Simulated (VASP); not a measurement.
# AlHCl4 (P-43m) in VASP: single point with PBE

Aim: the single point of AlHCl4 with PBE.

All numbers are computed with VASP 6.6.1; they aren't measurements. Logs are shortened: lines on timing, memory, paths and dates and some standing lists are left out, and cuts for length are marked.

## Step 1: The cell of the first run

It takes space group P-43m (No. 215, cubic). The conventional cell has a = 4.892 Å, b = 4.892 Å, c = 4.892 Å, α = 90.00°, β = 90.00°, γ = 90.00°. Within 1.7 Å of Al (site symmetry -43m) lie 4 Cl at 1.25 Å. Within 4.0 Å of H (site symmetry -43m) lie 16 Cl at 2.98 to 4.00 Å. Within 1.7 Å of Cl (site symmetry 3m) lie 1 Al at 1.25 Å.

The cell was generated, and may not be a known phase.

## Step 2: Single point, PBE

INCAR

```
SYSTEM = AlHCl4
  ALGO = Normal
  EDIFF = 1E-6
  ENCUT = 500
  GGA = PE
  GGA_COMPAT = .False.
  ISIF = 2
  ISMEAR = 0
  LASPH = .True.
  LCHARG = .False.
  LREAL = .False.
  LWAVE = .False.
  NBANDS = 25
  NELM = 120
  PREC = Accurate
  SIGMA = 0.1
```

KPOINTS

```
k-points
0
Gamma
  4 4 4
  0 0 0
```

POSCAR

```
AlHCl4
1.0
    4.8919791400      0.0000000000      0.0000000000
    0.0000000000      4.8919791400      0.0000000000
    0.0000000000      0.0000000000      4.8919791400
Al H Cl
1 1 4
Direct
    0.0000000000      0.0000000000      0.0000000000
    0.5000000000      0.5000000000      0.5000000000
    0.1480000000      0.1480000000      0.1480000000
    0.1480000000      0.8520000000      0.8520000000
    0.8520000000      0.8520000000      0.1480000000
    0.8520000000      0.1480000000      0.8520000000
```

Potentials or basis: VASP PAW PBE potentials, release 64 (Al, H, Cl).

Command:

```console
> cat potpaw_PBE.64/Al/POTCAR potpaw_PBE.64/H/POTCAR potpaw_PBE.64/Cl/POTCAR > POTCAR
> mpirun -np 1 vasp_std > vasp.out
```

OUTCAR:

```text
SYSTEM = AlHCl4
   EDIFF = 1E-6
   ENCUT = 500
   GGA = PE
   ISIF = 2
   ISMEAR = 0
   LASPH = .True.
   LREAL = .False.
   NELM = 120
   PREC = Accurate

 ion  position               nearest neighbor table
   1  0.000  0.000  0.000-   3 1.25   4 1.25   5 1.25   6 1.25
   2  0.500  0.500  0.500-
   3  0.148  0.148  0.148-   1 1.25   4 2.05   5 2.05   6 2.05
   4  0.148  0.852  0.852-   1 1.25   3 2.05   5 2.05   6 2.05
   5  0.852  0.852  0.148-   1 1.25   3 2.05   4 2.05   6 2.05
   6  0.852  0.148  0.852-   1 1.25   3 2.05   4 2.05   5 2.05

 -----------------------------------------------------------------------------
|                                                                             |
|           W    W    AA    RRRRR   N    N  II  N    N   GGGG   !!!           |
|           W    W   A  A   R    R  NN   N  II  NN   N  G    G  !!!           |
|           W    W  A    A  R    R  N N  N  II  N N  N  G       !!!           |
|           W WW W  AAAAAA  RRRRR   N  N N  II  N  N N  G  GGG   !            |
|           WW  WW  A    A  R   R   N   NN  II  N   NN  G    G                |
|           W    W  A    A  R    R  N    N  II  N    N   GGGG   !!!           |
|                                                                             |
|     The distance between some ions is very small. Please check the          |
|     nearest-neighbor list in the OUTCAR file.                               |
|     I HOPE YOU KNOW WHAT YOU ARE DOING!                                     |
|                                                                             |
 -----------------------------------------------------------------------------

  LATTYP: Found a simple cubic cell.
 ALAT       =     4.8919791400

  Lattice vectors:

 A1 = (   4.8919791400,   0.0000000000,   0.0000000000)
 A2 = (   0.0000000000,   4.8919791400,   0.0000000000)
 A3 = (   0.0000000000,   0.0000000000,   4.8919791400)

Analysis of symmetry for initial positions (statically):
=====================================================================
 Subroutine PRICEL returns:
 Original cell was already a primitive cell.

 Routine SETGRP: Setting up the symmetry group for a
 simple cubic supercell.

 Subroutine GETGRP returns: Found 24 space group operations
 (whereof 24 operations were pure point group operations)
 out of a pool of 48 trial point group operations.

The static configuration has the point symmetry T_d .

Analysis of symmetry for dynamics (positions and initial velocities):
=====================================================================
 Subroutine PRICEL returns:
 Original cell was already a primitive cell.

 Routine SETGRP: Setting up the symmetry group for a
 simple cubic supercell.

 Subroutine GETGRP returns: Found 24 space group operations
 (whereof 24 operations were pure point group operations)
 out of a pool of 48 trial point group operations.

The dynamic configuration has the point symmetry T_d .

 Subroutine INISYM returns: Found 24 space group operations
 (whereof 24 operations are pure point group operations),
 and found     1 'primitive' translations

----------------------------------------------------------------------------------------

                                     Primitive cell

  volume of cell :     117.0722

  direct lattice vectors                    reciprocal lattice vectors
     4.891979140  0.000000000  0.000000000     0.204416244  0.000000000  0.000000000
     0.000000000  4.891979140  0.000000000     0.000000000  0.204416244  0.000000000
     0.000000000  0.000000000  4.891979140     0.000000000  0.000000000  0.204416244

  length of vectors
     4.891979140  4.891979140  4.891979140     0.204416244  0.204416244  0.204416244

  position of ions in fractional coordinates (direct lattice)
     0.000000000  0.000000000  0.000000000
     0.500000000  0.500000000  0.500000000
     0.148000000  0.148000000  0.148000000
     0.148000000  0.852000000  0.852000000
     0.852000000  0.852000000  0.148000000
     0.852000000  0.148000000  0.852000000

  ion indices of the primitive-cell ions
   primitive index   ion index
                 1           1
                 2           2
                 3           3
                 4           4
                 5           5
                 6           6

----------------------------------------------------------------------------------------

 KPOINTS: k-points

Automatic generation of k-mesh.
 Grid dimensions read from file:
 generate k-points for:    4    4    4

 Generating k-lattice:

  Cartesian coordinates                     Fractional coordinates (reciprocal lattice)
     0.051104061  0.000000000  0.000000000     0.250000000  0.000000000  0.000000000
     0.000000000  0.051104061  0.000000000     0.000000000  0.250000000  0.000000000
     0.000000000  0.000000000  0.051104061     0.000000000  0.000000000  0.250000000

  Length of vectors
     0.051104061  0.051104061  0.051104061

  Shift w.r.t. Gamma in fractional coordinates (k-lattice)
     0.000000000  0.000000000  0.000000000

 Subroutine IBZKPT returns following result:
 ===========================================

 Found     10 irreducible k-points:

 Following reciprocal coordinates:
            Coordinates               Weight
  0.000000  0.000000  0.000000      1.000000
  0.250000  0.000000  0.000000      6.000000
  0.500000  0.000000  0.000000      3.000000
  0.250000  0.250000  0.000000     12.000000
  0.500000  0.250000  0.000000     12.000000
  0.500000  0.500000  0.000000      3.000000
  0.250000  0.250000  0.250000      8.000000
  0.500000  0.250000  0.250000     12.000000
  0.500000  0.500000  0.250000      6.000000
  0.500000  0.500000  0.500000      1.000000
   k-points           NKPTS =     10   k-points in BZ     NKDIM =     10   number of bands    NBANDS=     25
   number of dos      NEDOS =    301   number of ions     NIONS =      6
   total plane-waves  NPLWV =  46656
   dimension x,y,z NGX =    36 NGY =   36 NGZ =   36
   dimension x,y,z NGXF=    72 NGYF=   72 NGZF=   72
   ions per type =               1   1   4
   NGX,Y,Z   is equivalent  to a cutoff of  12.23, 12.23, 12.23 a.u.
   NGXF,Y,Z  is equivalent  to a cutoff of  24.47, 24.47, 24.47 a.u.
 SYSTEM =  AlHCl4
   PREC   = accura    normal or accurate (medium, high low for compatibility)
   ISTART =      0    job   : 0-new  1-cont  2-samecut
   ICHARG =      2    charge: 1-file 2-atom 10-const
   ISPIN  =      1    spin polarized calculation?
   LNONCOLLINEAR =      F non collinear calculations
   LSORBIT =      F    spin-orbit coupling
   LASPH  =      T    aspherical Exc in radial PAW
   ENCUT  =  500.0 eV  36.75 Ry    6.06 a.u.   8.92  8.92  8.92*2*pi/ulx,y,z
   NELM   =    120;   NELMIN=  2; NELMDL= -5     # of ELM steps
   EDIFF  = 0.1E-05   stopping-criterion for ELM
   LREAL  =      F    real-space projection
   EDIFFG = 0.1E-04   stopping-criterion for IOM
   NSW    =      0    number of steps for IOM
   IBRION =     -1    ionic relax: 0-MD 1-quasi-New 2-CG
   NFREE  =      0    steps in history (QN), initial steepest desc. (CG)
   ISIF   =      2    stress and relaxation
   ISYM   =      2    0-nonsym 1-usesym 2-fastsym
   POTIM  = 0.5000    time-step for ionic-motion
   TEBEG  =    0.0;   TEEND  =   0.0 temperature during run
   PSTRESS=    0.0 pullay stress
   NELECT =      32.0000    total number of electrons
   NUPDOWN=      -1.0000    fix difference up-down
   EMIN   =  10.00;   EMAX   =-10.00  energy-range for DOS
   EFERMI =   0.00;   METHOD = LEGACY
   ISMEAR =     0;   SIGMA  =   0.10  broadening in eV -4-tet -1-fermi 0-gaus
   EFERMI_NEDOS =   21; number of points for ismear=-14 and -15
   IALGO  =     38    algorithm
   IMIX   =      4    mixing-type and parameters
     AMIX     =   0.40;   BMIX     =  1.00
     AMIX_MAG =   1.60;   BMIX_MAG =  1.00
  volume/ion in A,a.u.               =      19.51       131.67
  Fermi-wavevector in a.u.,A,eV,Ry     =   1.062446  2.007732 15.358143  1.128792
  Thomas-Fermi vector in A             =   2.197897
   LORBIT       =      0    0 simple, 1 ext, 2 COOP (PROOUT), +10 PAW based schemes
   GGA     = PE    functional components
   LHFCALC =     F    Hartree Fock is set to
   AEXX    =    0.0000 exact exchange contribution
   IVDW    =     0    specifies the selected vdW correction
   LEPSILON=     F    determine dielectric tensor
   LRPA    =     F    only Hartree local field effects (RPA)
 non-spin polarized calculation
 Gauss-broadening in eV      SIGMA  =   0.10
  energy-cutoff  :      500.00
  volume of cell :      117.07
 maximum number of plane-waves:      3016
 NGX is ok and might be reduce to    36

 number of electron      31.9999988 magnetization

 Free energy of the ion-electron system (eV)
  ---------------------------------------------------
  ext. energy  EPLUGINS =         0.00000000
  ---------------------------------------------------
  free energy    TOTEN  =        96.05288112 eV

  energy without entropy =       96.07609840  energy(sigma->0) =       96.06448976

 E-fermi :   1.7720     XC(G=0):  -7.8721

 val. band max:        1.7630001445   @ k =   0.5000   0.5000   0.2500
 cond. band min:       1.8202477179   @ k =   0.5000   0.5000   0.0000
 fundamental gap:      0.0572475734
 Fermi energy:         1.7719782286

 k-point     1 :       0.0000    0.0000    0.0000
  band No.  band energies     occupation
      1     -18.6463      2.00000
      2     -13.5659      2.00000
      3     -13.5659      2.00000
      4     -13.5659      2.00000
      5      -6.4034      2.00000
      6      -6.4034      2.00000
[... 17 lines left out ...]
     24      13.1888      0.00000
     25      13.1916      0.00000

 k-point     2 :       0.2500    0.0000    0.0000
  band No.  band energies     occupation
      1     -18.6229      2.00000
      2     -13.6593      2.00000
      3     -13.5586      2.00000
      4     -13.5586      2.00000
      5      -6.3893      2.00000
      6      -6.2523      2.00000
[... 216 lines left out ...]
 k-point    10 :       0.5000    0.5000    0.5000
  band No.  band energies     occupation
      1     -18.5075      2.00000
      2     -13.7091      2.00000
      3     -13.7091      2.00000
      4     -13.7091      2.00000
      5      -5.9320      2.00000
      6      -5.9320      2.00000
[... 17 lines left out ...]
     24      11.4472      0.00000
     25      12.2890      0.00000

------------------------ aborting loop because EDIFF is reached ----------------------------------------

  FORCE on cell =-STRESS in cart. coord.  units (eV):
  Direction    XX          YY          ZZ          XY          YZ          ZX
  --------------------------------------------------------------------------------------
  -------------------------------------------------------------------------------------
  Total      202.8934443    202.8934443    202.8934443      0.0000000      0.0000000      0.0000000
  in kB     2776.6734507   2776.6734507   2776.6734507      0.0000000      0.0000000      0.0000000
  external PRESSURE =    2776.6734507 kB  Pullay stress =       0.0000000 kB

 VOLUME and BASIS-vectors are now :
 -----------------------------------------------------------------------------
  energy-cutoff  :      500.00
  volume of cell :      117.07
      direct lattice vectors                 reciprocal lattice vectors
     4.891979140  0.000000000  0.000000000     0.204416244  0.000000000  0.000000000
     0.000000000  4.891979140  0.000000000     0.000000000  0.204416244  0.000000000
     0.000000000  0.000000000  4.891979140     0.000000000  0.000000000  0.204416244

 POSITION                                       TOTAL-FORCE (eV/Angst)
 -----------------------------------------------------------------------------------
      0.00000      0.00000      0.00000         0.000000      0.000000      0.000000
      2.44599      2.44599      2.44599         0.000000      0.000000      0.000000
      0.72401      0.72401      0.72401        70.820627     70.820627     70.820627
      0.72401      4.16797      4.16797        70.820627    -70.820627    -70.820627
      4.16797      4.16797      0.72401       -70.820627    -70.820627     70.820627
      4.16797      0.72401      4.16797       -70.820627     70.820627    -70.820627
 -----------------------------------------------------------------------------------
    total drift:                               -0.000000     -0.000000     -0.000000

  FREE ENERGIE OF THE ION-ELECTRON SYSTEM (eV)
  ---------------------------------------------------
  free  energy   TOTEN  =        96.0528811228 eV

  energy  without entropy=       96.0760984001  energy(sigma->0) =       96.06448976
```

It took 28 s on 1 thread of Intel Xeon 8481C, shared host; peak memory 0.21 GiB.

What came out:

```yaml
Free_energy: 96.0529 eV
Pressure: 277.7 GPa
Largest_force: 122.665 eV/Å
Band_gap_on_the_k_mesh: zero (bands 16 and 17 overlap by 0.50 eV)
```

Forces in eV/Å, atoms in the order of the input:
```
Al    0.000   0.000   0.000
H     0.000   0.000   0.000
Cl   70.821  70.821  70.821
Cl   70.821 -70.821 -70.821
Cl  -70.821 -70.821  70.821
Cl  -70.821  70.821 -70.821
```

Caveat: atoms lie so close that the PAW spheres overlap strongly, which falsifies energies and pressures; the cell stands under pressure; semilocal functionals underestimate gaps, and a narrow one can read as zero; forces of over 1 eV/Å act on the atoms, so gaps and moduli don't describe the material at rest.

The gap in the log of VASP goes by the Fermi energy; the results here count the filled bands.